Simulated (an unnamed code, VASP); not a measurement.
Pd in VASP and in the unnamed code

```
Pd
1.0
     0.00000    1.97417    1.97417
     1.97417    0.00000    1.97417
     1.97417    1.97417    0.00000
Pd
1
Direct
  0.00000 0.00000 0.00000
```

Alike in both runs: functional PBE; k mesh 8 × 8 × 8; occupations gaussian, width 0.1 eV; no spin polarisation.

The unnamed code relaxed the structure, and its values are those at the end. VASP's run is a single point on that final structure, the one shown.

|  | VASP | unnamed code |
| --- | --- | --- |
| version | VASP 6.6.1 | unnamed code |
| potentials or method | VASP PAW PBE potentials, release 64 (Pd) | scalar-relativistic, plane waves, PAW |
| plane-wave cutoff (eV) | 500 | 420 |
| valence electrons in the cell | 10 | 18 |

The unnamed code gave:

| Property | Result |
| --- | --- |
| gap on the k mesh at the Fermi level (eV) | none |
| pressure (GPa) | 0.0 |

Question: Estimate VASP's values.

Answer: gap on the k mesh at the Fermi level (eV): none; pressure (GPa): -0.2.

A gap of «none» marks a metal or a gap that the smearing closes. VASP's potentials hold 10 valence electrons a cell and the unnamed code's 18, so a difference there can come from the potentials and not from the codes.

Cost of the runs:

- unnamed code: 0.84 s of wall time on 4 threads of an Arm Neoverse V2, started by `dft run input.yaml --threads 4 --pin off --max-ram 10240MiB --backend cpu --events-out ev --progress --plain --runs-dir out`.

Each time is that of a single run on a shared host, so it is rough. The unnamed code's time covers its whole relaxation, of 5 steps. The unnamed code was a development build. These times show the scale of the cost.
